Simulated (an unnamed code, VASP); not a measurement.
## Two plane-wave programs on S

```
CELL_PARAMETERS angstrom
3.69965 0.00000 0.00000
-1.84982 3.20399 0.00000
0.00000 0.00000 10.07627
ATOMIC_POSITIONS crystal
S 0.00000 0.00000 0.25000
S 0.00000 0.00000 0.75000
S 0.33333 0.66667 0.75000
S 0.66667 0.33333 0.25000
```

Alike in both runs: task relaxation of cell and atoms; functional r2SCAN; k mesh 6 × 6 × 2; occupations gaussian, width 0.1 eV; no spin polarisation.

|  | VASP | unnamed code |
| --- | --- | --- |
| version | VASP 6.6.1 | unnamed code |
| potentials or method | VASP PAW PBE potentials, release 64 (S), cutoff 600 eV | scalar-relativistic, plane waves, PAW |
| valence electrons in the cell | 24 | 24 |

The unnamed code gave:

```
gap on the k mesh at the Fermi level, each at its own relaxed structure (eV)  : none
relaxed volume (Å³/atom)                                                      : 22.52
relaxed length of the cell vector where the two differ most in proportion (Å) : 6.432
```

What did VASP give for the same quantities?

gap on the k mesh at the Fermi level, each at its own relaxed structure (eV): none; relaxed volume (Å³/atom): 18.90; relaxed length of the cell vector where the two differ most in proportion (Å): 5.206.

VASP's potentials were made for PBE, not for r2SCAN. A gap of «none» marks a metal or a gap that the smearing closes. One of these differences is far larger than is usual between the two programs; its cause wasn't traced.

Noted on VASP's run: the volume moved by over 15 %; too few bands were computed for a metal, which touches its energy and stress.
